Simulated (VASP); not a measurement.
# BaTiO3 (P1) in VASP: single point with PBEsol

Aim: the single point of BaTiO3 with PBEsol.

All numbers are computed with VASP 6.6.1; they aren't measurements. Logs are shortened: lines on timing, memory, paths and dates and some standing lists are left out, and cuts for length are marked.

**1. The cell of the first run**

The typed cell holds 5 atoms: a = 3.709 Å, b = 4.185 Å, c = 3.896 Å, α = 89.29°, β = 84.41°, γ = 90.46°.

**2. Single point, PBEsol, non-collinear spin, zero start, spin-orbit coupling**

The input, INCAR:

```
PREC = Accurate ; ENCUT = 600
EDIFF = 1E-6 ; ISMEAR = -1
SIGMA = 0.05 ; LREAL = F
LASPH = T ; NELM = 200
ALGO = Normal ; ISIF = 2
LWAVE = F ; LCHARG = F
MAGMOM = 0 0 0 0 0 0 0 0 0 0 0 0 0 0 0 ; LORBIT = 11
LSORBIT = T ; GGA_COMPAT = F
LORBMOM = T ; LMAXMIX = 4
GGA = PS ; NBANDS = 55
KPAR = 4
```

The input, KPOINTS:

```
regular mesh
0
Gamma
  7 7 7
```

The input, POSCAR:

```
BaTiO3
1.0
    3.7045201400     -0.0164086700      0.1850707500
   -0.0164086700      4.1845119100      0.0252851300
    0.1859128600      0.0254001800      3.8917432000
Ba Ti O
1 1 3
Direct
    0.0079135000      0.8826144600      0.9595903500
    0.5057494400      0.4221216700      0.5978274100
    0.4583818900      0.7889325800      0.9816514100
    0.5577995400      0.8957006400      0.4656881200
    0.9701556400      0.5106306500      0.4952427000
```

Potentials or basis: VASP PAW PBE potentials, release 64 (Ba_sv, Ti_sv, O).

Command:

```
$ cat potpaw_PBE.64/Ba_sv/POTCAR potpaw_PBE.64/Ti_sv/POTCAR potpaw_PBE.64/O/POTCAR > POTCAR
$ mpirun -np 4 vasp_ncl > vasp.out
```

OUTCAR:

```text
PREC = Accurate
   ENCUT = 600
   EDIFF = 1E-6
   ISMEAR = -1
   LREAL = F
   LASPH = T
   NELM = 200
   ISIF = 2
   LORBIT = 11
   LSORBIT = T
   GGA = PS

 ion  position               nearest neighbor table
   1  0.008  0.883  0.960-   3 1.73   3 2.07   5 2.41   4 2.46   5 2.58   4 2.66   4 2.67   2 2.95
                             4 2.97   2 3.11   2 3.14   5 3.18   2 3.32   2 3.51   2 3.75   2 3.76
   2  0.506  0.422  0.598-   5 1.77   4 2.04   5 2.10   3 2.15   4 2.27   1 2.95   1 3.11   1 3.14
                             1 3.32   1 3.51   1 3.75   1 3.76
   3  0.458  0.789  0.982-   1 1.73   1 2.07   2 2.15
   4  0.558  0.896  0.466-   2 2.04   2 2.27   1 2.46   1 2.66   1 2.67   1 2.97
   5  0.970  0.511  0.495-   2 1.77   2 2.10   1 2.41   1 2.58   1 3.18

  LATTYP: Found a triclinic cell.
 ALAT       =     5.6141407511
 B/A-ratio  =     0.7453714930
 C/A-ratio  =     1.5512649912
 COS(alpha) =     0.0013142915
 COS(beta)  =     0.5925599415
 COS(gamma) =     0.7506823826

  Lattice vectors:

 A1 = (  -3.7209288100,   4.2009205800,  -0.1597856200)
 A2 = (  -0.0164086700,   4.1845119100,   0.0252851300)
 A3 = (  -7.5949531400,   0.0074171600,  -4.2618847000)

Analysis of symmetry for initial positions (statically):
=====================================================================
 Subroutine PRICEL returns:
 Original cell was already a primitive cell.

 Routine SETGRP: Setting up the symmetry group for a
 triclinic supercell.

 Subroutine GETGRP returns: Found  1 space group operations
 (whereof  1 operations were pure point group operations)
 out of a pool of  2 trial point group operations.

The static configuration has the point symmetry C_1 .

Analysis of symmetry for dynamics (positions and initial velocities):
=====================================================================
 Subroutine PRICEL returns:
 Original cell was already a primitive cell.

 Routine SETGRP: Setting up the symmetry group for a
 triclinic supercell.

 Subroutine GETGRP returns: Found  1 space group operations
 (whereof  1 operations were pure point group operations)
 out of a pool of  2 trial point group operations.

The dynamic configuration has the point symmetry C_1 .

Analysis of structural, dynamic, and magnetic symmetry:
=====================================================================
 Subroutine PRICEL returns:
 Original cell was already a primitive cell.

 Routine SETGRP: Setting up the symmetry group for a
 triclinic supercell.

 Subroutine GETGRP returns: Found  1 space group operations
 (whereof  1 operations were pure point group operations)
 out of a pool of  2 trial point group operations.

The overall configuration has the point symmetry C_1 .

 Subroutine INISYM returns: Found  1 space group operations
 (whereof  1 operations are pure point group operations),
 and found     1 'primitive' translations

----------------------------------------------------------------------------------------

                                     Primitive cell

  volume of cell :      60.1807

  direct lattice vectors                    reciprocal lattice vectors
     3.704520140 -0.016408670  0.185070750     0.270591694  0.001139221 -0.012933899
    -0.016408670  4.184511910  0.025285130     0.001139221  0.238990719 -0.001614239
     0.185912860  0.025400180  3.891743200    -0.012875313 -0.001606927  0.257579817

  length of vectors
     3.709176444  4.184620473  3.896264095     0.270903024  0.238998886  0.257906414

  position of ions in fractional coordinates (direct lattice)
     0.007913500  0.882614460  0.959590350
     0.505749440  0.422121670  0.597827410
     0.458381890  0.788932580  0.981651410
     0.557799540  0.895700640  0.465688120
     0.970155640  0.510630650  0.495242700

  ion indices of the primitive-cell ions
   primitive index   ion index
                 1           1
                 2           2
                 3           3
                 4           4
                 5           5

----------------------------------------------------------------------------------------

 KPOINTS: regular mesh

Automatic generation of k-mesh.
 Grid dimensions read from file:
 generate k-points for:    7    7    7

 Generating k-lattice:

  Cartesian coordinates                     Fractional coordinates (reciprocal lattice)
     0.038655956  0.000162746 -0.001847700     0.142857143  0.000000000  0.000000000
     0.000162746  0.034141531 -0.000230606     0.000000000  0.142857143 -0.000000000
    -0.001839330 -0.000229561  0.036797117    -0.000000000 -0.000000000  0.142857143

  Length of vectors
     0.038700432  0.034142698  0.036843773

  Shift w.r.t. Gamma in fractional coordinates (k-lattice)
     0.000000000  0.000000000  0.000000000
[... 75 lines left out ...]
   LORBIT       =     11    0 simple, 1 ext, 2 COOP (PROOUT), +10 PAW based schemes
   GGA     = PS    functional components
   LHFCALC =     F    Hartree Fock is set to
   AEXX    =    0.0000 exact exchange contribution
   IVDW    =     0    specifies the selected vdW correction
   LEPSILON=     F    determine dielectric tensor
   LRPA    =     F    only Hartree local field effects (RPA)
  energy-cutoff  :      600.00
  volume of cell :       60.18
 maximum number of plane-waves:      4042
 NGX is ok and might be reduce to    30

 number of electron      40.0000006 magnetization      -0.0000060     -0.0000167     -0.0000023

 number of electron      40.0000005 magnetization       0.0000097     -0.0000026     -0.0000034

 number of electron      40.0000006 magnetization       0.0000048      0.0000021      0.0000026

 number of electron      40.0000006 magnetization       0.0000001      0.0000004     -0.0000000

 Free energy of the ion-electron system (eV)
  ---------------------------------------------------
  ext. energy  EPLUGINS =         0.00000000
  ---------------------------------------------------
  free energy    TOTEN  =       -27.84431686 eV

  energy without entropy =      -27.82589480  energy(sigma->0) =      -27.83510583

 E-fermi :   6.4746     XC(G=0): -11.7079

 val. band max:        6.4740424461   @ k =  -0.4286  -0.4286  -0.1429
 cond. band min:       6.4781915127   @ k =  -0.2857  -0.2857  -0.0000
 fundamental gap:      0.0041490667
 Fermi energy:         6.4746423150

 k-point     1 :       0.0000    0.0000    0.0000
  band No.  band energies     occupation
      1     -51.3435      1.00000
      2     -51.3435      1.00000
      3     -28.2338      1.00000
      4     -28.2338      1.00000
      5     -27.6257      1.00000
      6     -27.6257      1.00000
[... 1309 lines left out ...]
     51      10.3781      0.00000
     52      10.4034      0.00000

 [... further k-points ...]

 [bands above 52 left out]

------------------------ aborting loop because EDIFF is reached ----------------------------------------

  FORCE on cell =-STRESS in cart. coord.  units (eV):
  Direction    XX          YY          ZZ          XY          YZ          ZX
  --------------------------------------------------------------------------------------
  -------------------------------------------------------------------------------------
  Total       52.0529393      2.6506379     17.2802896     -5.8113668     -0.7090817      1.1025127
  in kB     1385.7932631     70.5673155    460.0491205   -154.7146628    -18.8777171     29.3519376
  external PRESSURE =     638.8032330 kB  Pullay stress =       0.0000000 kB

 VOLUME and BASIS-vectors are now :
 -----------------------------------------------------------------------------
  energy-cutoff  :      600.00
  volume of cell :       60.18
      direct lattice vectors                 reciprocal lattice vectors
     3.704520140 -0.016408670  0.185070750     0.270591694  0.001139221 -0.012933899
    -0.016408670  4.184511910  0.025285130     0.001139221  0.238990719 -0.001614239
     0.185912860  0.025400180  3.891743200    -0.012875313 -0.001606927  0.257579817

 POSITION                                       TOTAL-FORCE (eV/Angst)
 -----------------------------------------------------------------------------------
      0.19323      3.71755      3.75826       -12.848003      8.963779      0.037915
      1.97778      1.77326      2.43086        -0.632744      0.059914     -1.982445
      1.86764      3.31871      3.92512        11.865068     -9.510565      0.923354
      2.13826      3.75075      1.93822        -1.143440      4.227429      0.710742
      3.67765      2.13340      2.11982         2.759119     -3.740556      0.310434
 -----------------------------------------------------------------------------------
    total drift:                                0.001065     -0.000061     -0.000892

  FREE ENERGIE OF THE ION-ELECTRON SYSTEM (eV)
  ---------------------------------------------------
  free  energy   TOTEN  =       -27.8443168567 eV

  energy  without entropy=      -27.8258947962  energy(sigma->0) =      -27.83510583

 orbital moment (x)

 # of ion     p       d       tot
 ----------------------------------------
  1         0.000  -0.000  -0.000
  2        -0.000  -0.000  -0.000
  3         0.000   0.000   0.000
  4        -0.000   0.000  -0.000
  5         0.000   0.000   0.000
 ----------------------------------------
            0.000  -0.000  -0.000

 orbital moment (y)

 # of ion     p       d       tot
 ----------------------------------------
  1         0.000   0.000   0.000
  2         0.000  -0.000   0.000
  3        -0.000   0.000  -0.000
  4         0.000   0.000   0.000
  5        -0.000   0.000  -0.000
 ----------------------------------------
            0.000   0.000   0.000

 orbital moment (z)

 # of ion     p       d       tot
 ----------------------------------------
  1         0.000  -0.000   0.000
  2         0.000   0.000   0.000
  3        -0.000   0.000  -0.000
  4         0.000   0.000   0.000
  5         0.000   0.000   0.000
 ----------------------------------------
            0.000   0.000   0.000

 Spin-Orbit-Coupling matrix elements

 Ion:    1  E_soc:     -0.4698623
 l=   1
     0.0000000    -0.0679135    -0.0852897
    -0.0679135     0.0000000    -0.0801358
    -0.0852897    -0.0801358     0.0000000
 l=   2
     0.0000000    -0.0000768     0.0000000    -0.0001393    -0.0005129
    -0.0000768     0.0000000    -0.0001552    -0.0000786    -0.0000454
     0.0000000    -0.0001552     0.0000000    -0.0003818     0.0000000
    -0.0001393    -0.0000786    -0.0003818     0.0000000    -0.0002021
    -0.0005129    -0.0000454     0.0000000    -0.0002021     0.0000000
 l=   3
     0.0000000     0.0000000     0.0000000     0.0000000     0.0000000     0.0000000     0.0000000
     0.0000000     0.0000000     0.0000000     0.0000000     0.0000000     0.0000000     0.0000000
     0.0000000     0.0000000     0.0000000     0.0000000     0.0000000     0.0000000     0.0000000
     0.0000000     0.0000000     0.0000000     0.0000000     0.0000000     0.0000000     0.0000000
[... 69 lines left out ...]
 l=   2
     0.0000000     0.0000000     0.0000000     0.0000000     0.0000000
     0.0000000     0.0000000     0.0000000     0.0000000     0.0000000
     0.0000000     0.0000000     0.0000000     0.0000000     0.0000000
     0.0000000     0.0000000     0.0000000     0.0000000     0.0000000
     0.0000000     0.0000000     0.0000000     0.0000000     0.0000000
 l=   3
     0.0000000     0.0000000     0.0000000     0.0000000     0.0000000     0.0000000     0.0000000
     0.0000000     0.0000000     0.0000000     0.0000000     0.0000000     0.0000000     0.0000000
     0.0000000     0.0000000     0.0000000     0.0000000     0.0000000     0.0000000     0.0000000
     0.0000000     0.0000000     0.0000000     0.0000000     0.0000000     0.0000000     0.0000000
     0.0000000     0.0000000     0.0000000     0.0000000     0.0000000     0.0000000     0.0000000
     0.0000000     0.0000000     0.0000000     0.0000000     0.0000000     0.0000000     0.0000000
     0.0000000     0.0000000     0.0000000     0.0000000     0.0000000     0.0000000     0.0000000

 total charge

# of ion       s       p       d       tot
------------------------------------------
    1        2.089   5.529   1.551   9.169
    2        2.192   6.193   1.958  10.342
    3        1.670   3.536   0.000   5.206
    4        1.581   3.405   0.000   4.986
    5        1.579   3.475   0.000   5.054
--------------------------------------------------
tot          9.111  22.138   3.508  34.757

 magnetization (x)

# of ion       s       p       d       tot
------------------------------------------
    1       -0.000   0.000   0.000   0.000
    2        0.000  -0.000  -0.000  -0.000
    3       -0.000   0.000   0.000   0.000
    4       -0.000   0.000   0.000   0.000
    5        0.000   0.000   0.000   0.000
--------------------------------------------------
tot         -0.000   0.000   0.000   0.000

 magnetization (y)

# of ion       s       p       d       tot
------------------------------------------
    1        0.000   0.000   0.000   0.000
    2       -0.000  -0.000  -0.000  -0.000
    3        0.000   0.000   0.000   0.000
    4       -0.000   0.000   0.000   0.000
    5        0.000   0.000   0.000   0.000
--------------------------------------------------
tot          0.000   0.000  -0.000   0.000

 magnetization (z)

# of ion       s       p       d       tot
------------------------------------------
    1       -0.000   0.000   0.000   0.000
    2       -0.000  -0.000  -0.000  -0.000
    3        0.000   0.000   0.000   0.000
    4        0.000   0.000   0.000   0.000
    5        0.000   0.000   0.000   0.000
--------------------------------------------------
tot         -0.000   0.000  -0.000   0.000
```

Wall time 27 min (4 MPI ranks of Oxide Virtual Turin-like, shared host); peak memory 1.7 GiB.

Results:

- Free energy: -27.8443 eV
- Pressure: 63.9 GPa
- Largest force: 15.666 eV/Å
- Net moment: 0.00 μB per cell
- Valence electrons inside the program's atomic spheres: Ba 9.17; Ti 10.34; O 5.21, 4.99, 5.05

Forces on the atoms (eV/Å):
```
Ba  -12.848   8.964   0.038
Ti   -0.633   0.060  -1.982
O    11.865  -9.511   0.923
O    -1.143   4.227   0.711
O     2.759  -3.741   0.310
```

Stress tensor (GPa, compression positive):
```
138.58 -15.47   2.94
-15.47   7.06  -1.89
  2.94  -1.89  46.00
```

Moments on the atoms (μB; x, y, z):
```
Ba  0.00 0.00 0.00
Ti  0.00 0.00 0.00
O   0.00 0.00 0.00
O   0.00 0.00 0.00
O   0.00 0.00 0.00
```

Caveat: the stress differs along the axes, from 7 to 139 GPa; the PAW data sets were made with another functional, which shifts forces and pressure a little.
